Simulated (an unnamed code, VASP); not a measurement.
## La3AsPt2: VASP beside the unnamed code

```
La As Pt
1.0
     7.55034    0.00000    0.00000
    -3.77517    6.53878    0.00000
     0.00000    0.00000    3.92023
La As Pt
3 1 2
Direct
  0.50000 0.00000 0.50000
  0.50000 0.50000 0.50000
  0.00000 0.50000 0.50000
  0.00000 0.00000 0.00000
  0.33333 0.66667 0.00000
  0.66667 0.33333 0.00000
```

Change from the starting cell: species swapped into the CeB2Ru3 type (P6/mmm, No. 191).

Alike in both runs: functional PBE; k mesh 6 × 6 × 10; occupations gaussian, width 0.1 eV; no spin polarisation.

The unnamed code relaxed the structure, and its values are those at the end. VASP's run is a single point on that final structure, the one shown.

|  | VASP | unnamed code |
| --- | --- | --- |
| version | VASP 6.6.1 | unnamed code |
| potentials or method | VASP PAW PBE potentials, release 64 (La, As, Pt) | scalar-relativistic, plane waves, PAW |
| plane-wave cutoff (eV) | 520 | 420 |
| valence electrons in the cell | 58 | 84 |

|  | VASP | unnamed code | unnamed code less VASP |
| --- | --- | --- | --- |
| gap on the k mesh at the Fermi level (eV) | none | none | - |
| pressure (GPa) | -0.1 | 0.0 | +0.09 |

A gap of «none» marks a metal or a gap that the smearing closes. VASP's potentials hold 58 valence electrons a cell and the unnamed code's 84, so a difference there can come from the potentials and not from the codes.

Neither program's run includes spin-orbit coupling.

Time and hardware:

|  | VASP | unnamed code |
| --- | --- | --- |
| wall time | not given | 262 s |
| run on | 1 core | 1 thread |
| processor | virtual AMD Turin | Arm Neoverse N1 |
| launch command | `mpirun -np 1 vasp_std > vasp.out` | `dft run input.yaml --threads 1 --pin off --max-ram 2560MiB --backend cpu --events-out ev --progress --plain --runs-dir out` |

Each run was timed once on a host shared with other jobs, which can slow it. The unnamed code's time covers its whole relaxation, of 4 steps. The unnamed code was a development build. These times show the scale of the cost.
